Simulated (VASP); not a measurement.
## Cd2Se3: single point with PBE

The system is Cd2Se3.

```
Cd Se
1.0
     5.49891    0.00000    0.00000
    -2.74946    4.76220    0.00000
     0.00000    0.00000    5.22903
Cd Se
2 3
Cartesian
  0.0000 3.1748 2.6145
  2.7495 1.5874 2.6145
  0.0000 0.0000 0.0000
  0.0000 3.1748 0.0000
  2.7495 1.5874 0.0000
```

The cell was generated, and may not be a known phase.

| Property | Result |
| --- | --- |
| Program | VASP 6.6.1 |
| Task | single point |
| Functional | PBE |
| Potentials or basis | VASP PAW PBE potentials, release 64 (Cd, Se) |
| Cutoff | 500 eV |
| k mesh | 3 × 3 × 3 |
| Occupations | gaussian, width 0.2 eV |
| Spin | no spin polarisation |

```yaml
Pressure: 0.2 GPa
Band_gap_on_the_k_mesh: zero (bands 21 and 22 overlap by 1.56 eV)
```

Stress tensor (GPa, compression positive):
```
0.13 0.00 0.00
0.00 0.13 0.00
0.00 0.00 0.28
```

Levels at points of the mesh, in eV from the Fermi level:
```tsv
k point	band 18	band 19	band 20	band 21	band 22	band 23	band 24	band 25
(0.00, 0.00, 0.00)	-3.12	-3.12	-2.78	-0.50	1.85	2.13	2.13	3.10
```

Wall time 28 s on 1 thread of Intel(R) Xeon(R) Processor (Emerald Rapids), on a shared host, peak memory 0.24 GiB.

Caveat: the k points lie up to 0.44 Å⁻¹ apart, too coarse for converged energies and pressures of a metal.
